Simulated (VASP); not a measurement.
Set up this calculation in VASP 6.6.1, as the native input.

```yaml
Task: single point
Functional: PBE
Potentials_or_basis: VASP PAW PBE potentials, release 64 (Si, C)
Cutoff: 520 eV
k_mesh: 1 × 1 × 1
Occupations: fermi-dirac, width 0.01 eV
Spin: no spin polarisation
Dipole_correction: no
Further_INCAR_settings: LREAL = Auto; ALGO = Normal; EDIFF = 1e-06; NBANDS = 83
```

The structure of Si16C15 (a cell with a defect) lies in POSCAR:

```
Si16C15
1.0
   -4.3797050000      4.3797050000     -4.3797050000
    4.3797050000      4.3797050000      4.3797050000
    4.3797050000     -4.3797050000     -4.3797050000
Si C
16 15
Direct
   -0.0001538867      0.0004374449      0.7441961671
   -0.0015453482      0.2437403124      0.4995009019
   -0.0015722042      0.4997205469      0.2434753756
   -0.0001346594      0.7444587458      0.0002060717
    0.2431549748     -0.0023429279      0.4966576481
    0.2393797006      0.2512547987      0.2510185963
    0.2431585037      0.4969144026     -0.0026038747
    0.2568433913      0.7549787669      0.7547384836
    0.4991343380     -0.0135839337      0.2457411998
    0.4991584369      0.2460117314     -0.0138156054
    0.4991382112      0.5000959613      0.7422105536
    0.4991544765      0.7424673352      0.4998596479
    0.7414478498     -0.0027091327     -0.0029643341
    0.7551292219      0.2536271665      0.7526502537
    0.7589460745      0.5110691213      0.5107965102
    0.7551324778      0.7528957746      0.2534012643
    0.0014318932     -0.0023192582     -0.0025583487
   -0.0008519084      0.2486728700      0.7484364779
   -0.0031463440      0.4953975851      0.4951453459
   -0.0008568359      0.7486613222      0.2484306644
    0.2493980272     -0.0019934036      0.7508456420
    0.2522576643      0.2496558471      0.4991190836
    0.2522741342      0.4993610191      0.2494166842
    0.2493824029      0.7510746814     -0.0022367217
    0.4991395473      0.0019964980      0.4993876150
    0.4991576419      0.4996646593      0.0017432506
    0.4991432487      0.7486852551      0.7484414575
    0.7489042992      0.0008479092      0.2475267406
    0.7489111979      0.2477586597      0.0005886835
    0.7460272680      0.4965383557      0.7459878814
    0.7460271836      0.7462545584      0.4963065537
```

The input as run:

INCAR

```
SYSTEM = Si16C15
ALGO     = Normal         ! electronic algorithm
EDIFF    = 1E-6           ! SCF threshold, eV
ENCUT    = 520            ! plane-wave cutoff, eV
GGA      = PE             ! functional
GGA_COMPAT= .FALSE.      
ISIF     = 2              ! what is computed and relaxed
ISMEAR   = -1             ! smearing method
LASPH    = .TRUE.         ! aspherical terms in the spheres
LCHARG   = .FALSE.        ! write CHGCAR
LREAL    = Auto         
LWAVE    = .FALSE.        ! write WAVECAR
NBANDS   = 83             ! bands
NELM     = 120            ! most SCF steps
PREC     = Accurate       ! precision mode
SIGMA    = 0.01           ! smearing width, eV
```

KPOINTS

```
k-points
0
G
  1 1 1
  0 0 0
```

Potentials or basis: VASP PAW PBE potentials, release 64 (Si, C).

Run with:

```console
$ cat potpaw_PBE.64/Si/POTCAR potpaw_PBE.64/C/POTCAR > POTCAR
$ mpirun -np 1 vasp_gam > vasp.out
```

Results of the run:

| Item | Value |
| --- | --- |
| Pressure | -0.3 GPa |
| Largest force | 0.015 eV/Å |

Caveat: the k points lie up to 1.01 Å⁻¹ apart, too coarse for converged energies, forces and pressures.

It took 2.2 min on 1 thread of Intel Xeon 8481C, with other jobs on the host, peak memory 0.39 GiB.
